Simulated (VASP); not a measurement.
# BeSn2S3 (Cmmm) in VASP: single point with PBE

Aim: the single point of BeSn2S3 with PBE.

All numbers are computed with VASP 6.6.1; they aren't measurements. Logs are shortened: lines on timing, memory, paths and dates and some standing lists are left out, and cuts for length are marked.

## Step 1: The cell of the first run

It takes space group Cmmm (No. 65, orthorhombic). Conventional cell: a = 6.850 Å, b = 9.493 Å, c = 4.664 Å, α = 90.00°, β = 90.00°, γ = 90.00°. Be (site symmetry mmm) has 2 S at 1.87 Å within 2.5 Å. Within 3.9 Å of Sn (site symmetry 2/m) lie 6 S at 2.93 to 2.94 Å and 2 Sn at 3.43 Å and 4 Be at 3.74 Å. Within 2.5 Å of S (site symmetry m2m) lie 1 Be at 1.87 Å. S (site symmetry mmm) has 4 Sn at 2.93 Å and 4 S at 3.70 Å within 3.9 Å.

The cell was generated, and may not be a known phase.

## Step 2: Single point, PBE

INCAR

```
SYSTEM = BeSn2S3
  PREC = Accurate
  ENCUT = 600
  EDIFF = 1E-6
  ISMEAR = 0
  SIGMA = 0.15
  LREAL = .False.
  LASPH = .True.
  NELM = 120
  ALGO = Normal
  ISIF = 2
  LWAVE = .False.
  LCHARG = .False.
  GGA = PE
  NBANDS = 33
  GGA_COMPAT = .False.
```

KPOINTS

```
Automatic mesh
0
Gamma
  3 3 3
  0 0 0
```

POSCAR

```
BeSn2S3
1.0
    3.4251491038     -4.7464096751      0.0000000000
    3.4251491038      4.7464096751      0.0000000000
    0.0000000000      0.0000000000      4.6639113808
Be Sn S
1 2 3
Direct
    0.5000000000      0.5000000000      0.0000000000
    0.0000000000      0.5000000000      0.5000000000
    0.5000000000      0.0000000000      0.5000000000
    0.3029308240      0.6970691760      0.0000000000
    0.6970691760      0.3029308240      0.0000000000
    0.0000000000      0.0000000000      0.5000000000
```

Potentials or basis: VASP PAW PBE potentials, release 64 (Be, Sn_d, S).

Started as:

```bash
$ cat potpaw_PBE.64/Be/POTCAR potpaw_PBE.64/Sn_d/POTCAR potpaw_PBE.64/S/POTCAR > POTCAR
$ mpirun -np 1 vasp_std > vasp.out
```

OUTCAR:

```text
SYSTEM = BeSn2S3
   PREC = Accurate
   ENCUT = 600
   EDIFF = 1E-6
   ISMEAR = 0
   LREAL = .False.
   LASPH = .True.
   NELM = 120
   ISIF = 2
   GGA = PE

 ion  position               nearest neighbor table
   1  0.500  0.500  0.000-   4 1.87   5 1.87
   2  0.000  0.500  0.500-   6 2.93   6 2.93   4 2.94   4 2.94   5 2.94   5 2.94   3 3.43   3 3.43

   3  0.500  0.000  0.500-   6 2.93   6 2.93   4 2.94   4 2.94   5 2.94   5 2.94   2 3.43   2 3.43

   4  0.303  0.697  0.000-   1 1.87   2 2.94   3 2.94   2 2.94   3 2.94
   5  0.697  0.303  0.000-   1 1.87   2 2.94   3 2.94   2 2.94   3 2.94
   6  0.000  0.000  0.500-   2 2.93   3 2.93   2 2.93   3 2.93

  LATTYP: Found a base centered orthorhombic cell.
 ALAT       =     6.8502982076
 B/A-ratio  =     1.3857527165
 C/A-ratio  =     0.6808333359

  Lattice vectors:

 A1 = (   3.4251491038,  -4.7464096751,   0.0000000000)
 A2 = (   3.4251491038,   4.7464096751,   0.0000000000)
 A3 = (   0.0000000000,   0.0000000000,   4.6639113808)

Analysis of symmetry for initial positions (statically):
=====================================================================
 Subroutine PRICEL returns:
 Original cell was already a primitive cell.

 Routine SETGRP: Setting up the symmetry group for a
 base centered orthorhombic supercell.

 Subroutine GETGRP returns: Found  8 space group operations
 (whereof  8 operations were pure point group operations)
 out of a pool of  8 trial point group operations.

The static configuration has the point symmetry D_2h.

Analysis of symmetry for dynamics (positions and initial velocities):
=====================================================================
 Subroutine PRICEL returns:
 Original cell was already a primitive cell.

 Routine SETGRP: Setting up the symmetry group for a
 base centered orthorhombic supercell.

 Subroutine GETGRP returns: Found  8 space group operations
 (whereof  8 operations were pure point group operations)
 out of a pool of  8 trial point group operations.

The dynamic configuration has the point symmetry D_2h.

 Subroutine INISYM returns: Found  8 space group operations
 (whereof  8 operations are pure point group operations),
 and found     1 'primitive' translations

----------------------------------------------------------------------------------------

                                     Primitive cell

  volume of cell :     151.6439

  direct lattice vectors                    reciprocal lattice vectors
[... 80 lines left out ...]
   EDIFFG = 0.1E-04   stopping-criterion for IOM
   NSW    =      0    number of steps for IOM
   IBRION =     -1    ionic relax: 0-MD 1-quasi-New 2-CG
   NFREE  =      0    steps in history (QN), initial steepest desc. (CG)
   ISIF   =      2    stress and relaxation
   ISYM   =      2    0-nonsym 1-usesym 2-fastsym
   POTIM  = 0.5000    time-step for ionic-motion
   TEBEG  =    0.0;   TEEND  =   0.0 temperature during run
   PSTRESS=    0.0 pullay stress
   NELECT =      48.0000    total number of electrons
   NUPDOWN=      -1.0000    fix difference up-down
   EMIN   =  10.00;   EMAX   =-10.00  energy-range for DOS
   EFERMI =   0.00;   METHOD = LEGACY
   ISMEAR =     0;   SIGMA  =   0.15  broadening in eV -4-tet -1-fermi 0-gaus
   EFERMI_NEDOS =   21; number of points for ismear=-14 and -15
   IALGO  =     38    algorithm
   IMIX   =      4    mixing-type and parameters
     AMIX     =   0.40;   BMIX     =  1.00
     AMIX_MAG =   1.60;   BMIX_MAG =  1.00
  volume/ion in A,a.u.               =      25.27       170.56
  Fermi-wavevector in a.u.,A,eV,Ry     =   1.115699  2.108365 16.936308  1.244784
  Thomas-Fermi vector in A             =   2.252306
   LORBIT       =      0    0 simple, 1 ext, 2 COOP (PROOUT), +10 PAW based schemes
   GGA     = PE    functional components
   LHFCALC =     F    Hartree Fock is set to
   AEXX    =    0.0000 exact exchange contribution
   IVDW    =     0    specifies the selected vdW correction
   LEPSILON=     F    determine dielectric tensor
   LRPA    =     F    only Hartree local field effects (RPA)
 non-spin polarized calculation
 Gauss-broadening in eV      SIGMA  =   0.15
  energy-cutoff  :      600.00
  volume of cell :      151.64
 maximum number of plane-waves:      5085
   NGX = 23   NGY = 23   NGZ = 19

 number of electron      47.9999991 magnetization

 Free energy of the ion-electron system (eV)
  ---------------------------------------------------
  ext. energy  EPLUGINS =         0.00000000
  ---------------------------------------------------
  free energy    TOTEN  =       -25.38026045 eV

  energy without entropy =      -25.35579524  energy(sigma->0) =      -25.36802784

 E-fermi :   3.8304     XC(G=0):  -8.8429

 val. band max:        3.7721173144   @ k =   0.3333   0.3333   0.3333
 cond. band min:       3.9355273037   @ k =   0.0000   0.0000   0.0000
 fundamental gap:      0.1634099894
 Fermi energy:         3.8304278465

 k-point     1 :       0.0000    0.0000    0.0000
  band No.  band energies     occupation
      1     -17.4400      2.00000
      2     -17.4168      2.00000
      3     -17.3794      2.00000
      4     -17.3758      2.00000
      5     -17.3669      2.00000
      6     -17.3241      2.00000
[... 277 lines left out ...]
     32       8.8368      0.00000
     33       9.7959      0.00000

------------------------ aborting loop because EDIFF is reached ----------------------------------------

  FORCE on cell =-STRESS in cart. coord.  units (eV):
  Direction    XX          YY          ZZ          XY          YZ          ZX
  --------------------------------------------------------------------------------------
  -------------------------------------------------------------------------------------
  Total        0.6967228     -0.0587964      0.0300907     -0.0000000      0.0000000      0.0000000
  in kB        7.3611487     -0.6212067      0.3179203     -0.0000000      0.0000000      0.0000000
  external PRESSURE =       2.3526208 kB  Pullay stress =       0.0000000 kB

 VOLUME and BASIS-vectors are now :
 -----------------------------------------------------------------------------
  energy-cutoff  :      600.00
  volume of cell :      151.64
      direct lattice vectors                 reciprocal lattice vectors
     3.425149104 -4.746409675  0.000000000     0.145979046 -0.105342782  0.000000000
     3.425149104  4.746409675  0.000000000     0.145979046  0.105342782  0.000000000
     0.000000000  0.000000000  4.663911381     0.000000000  0.000000000  0.214412307

 POSITION                                       TOTAL-FORCE (eV/Angst)
 -----------------------------------------------------------------------------------
      3.42515      0.00000      0.00000         0.000000      0.000000      0.000000
      1.71257      2.37320      2.33196        -0.000000      0.000000      0.000000
      1.71257     -2.37320      2.33196        -0.000000      0.000000      0.000000
      3.42515      1.87074      0.00000        -0.000000     -0.011137     -0.000000
      3.42515     -1.87074      0.00000        -0.000000      0.011137      0.000000
      0.00000      0.00000      2.33196        -0.000000      0.000000      0.000000
 -----------------------------------------------------------------------------------
    total drift:                                0.000000      0.000000     -0.000000

  FREE ENERGIE OF THE ION-ELECTRON SYSTEM (eV)
  ---------------------------------------------------
  free  energy   TOTEN  =       -25.3802604515 eV

  energy  without entropy=      -25.3557952361  energy(sigma->0) =      -25.36802784
```

stdout:

```text
POSCAR found type information on POSCAR BeSnS
 POSCAR found :  3 types and       6 ions
 scaLAPACK will be used
 LDA part: xc-table for (Slater+PW92), standard interpolation
 POSCAR, INCAR and KPOINTS ok, starting setup
 FFT: planning ... GRIDC
 FFT: planning ... GRID_SOFT
 FFT: planning ... GRID
 WAVECAR not read
 entering main loop
```

It took 66 s on 1 thread of Intel Xeon 8481C, shared host; peak memory 0.31 GiB.

What came out:

```yaml
Free_energy: -25.3803 eV
Pressure: 0.2 GPa
Largest_force: 0.011 eV/Å
Band_gap_on_the_k_mesh: zero (bands 24 and 25 overlap by 0.12 eV)
```

Forces on the atoms (eV/Å):
```
Be   0.000  0.000  0.000
Sn   0.000  0.000  0.000
Sn   0.000  0.000  0.000
S    0.000 -0.011  0.000
S    0.000  0.011  0.000
S    0.000  0.000  0.000
```

Stress tensor (GPa, compression positive):
```
 0.74  0.00  0.00
 0.00 -0.06  0.00
 0.00  0.00  0.03
```

Caveat: the k points lie up to 0.45 Å⁻¹ apart; semilocal functionals underestimate gaps, and a narrow one can read as zero; spin-orbit coupling is left out, which moves the levels of the heavy elements.

The gap in the log of VASP goes by the Fermi energy; the results here count the filled bands.